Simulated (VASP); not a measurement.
Wanted: the native input for a VASP 6.6.1 run.

```yaml
Task: single point
Functional: PBE
Potentials_or_basis: VASP PAW PBE potentials, release 64 (Si, Co)
Cutoff: 520 eV
k_mesh: 9 × 9 × 1
Occupations: gaussian, width 0.1 eV
Spin: no spin polarisation
Dipole_correction: yes
Further_INCAR_settings: ALGO = Normal; EDIFF = 1e-06; NBANDS = 26; NELMDL = -8
```

The structure of CoSi2 lies in POSCAR:

```
CoSi2
1.0
    3.8677060746      0.0000000000      0.0000000000
   -1.9338530373      3.3495317150      0.0000000000
    0.0000000000      0.0000000000     28.0644396925
Si Co
4 2
Direct
    0.7643081463      0.2356918537      0.5845527283
    0.0959600519      0.9040399481      0.6324413293
    0.4293936359      0.5706063641      0.6874459969
    0.7627902632      0.2372097368      0.7361194615
    0.4303690850      0.5696309150      0.5998663888
    0.0960710362      0.9039289638      0.7124030161
```

These files were run (other wordings do the same):

INCAR

```
SYSTEM = CoSi2
PREC = Accurate
ENCUT = 520
EDIFF = 1E-6
ISMEAR = 0
SIGMA = 0.1
LREAL = .FALSE.
LASPH = .TRUE.
NELM = 120
ALGO = Normal
ISIF = 2
LWAVE = .FALSE.
LCHARG = .FALSE.
LDIPOL = .TRUE.
IDIPOL = 3
DIPOL = 0.5 0.5 0.659
GGA = PE
NBANDS = 26
GGA_COMPAT = .FALSE.
NELMDL = -8
```

KPOINTS

```
Automatic mesh
0
G
  9 9 1
  0 0 0
```

Potentials or basis: VASP PAW PBE potentials, release 64 (Si, Co).

The run is started by

```bash
$ cat potpaw_PBE.64/Si/POTCAR potpaw_PBE.64/Co/POTCAR > POTCAR
$ mpirun -np 1 vasp_std > vasp.out
```

Results of the run:

The largest force is 1.313 eV/Å and the band gap on the k mesh is zero (bands 17 and 18 overlap by 2.06 eV).

Caveat: the run has no spin polarisation.

Run time: 7.2 min on 1 thread of Intel(R) Xeon(R) Platinum 8488C (Sapphire Rapids), on a shared host, peak memory 0.54 GiB.
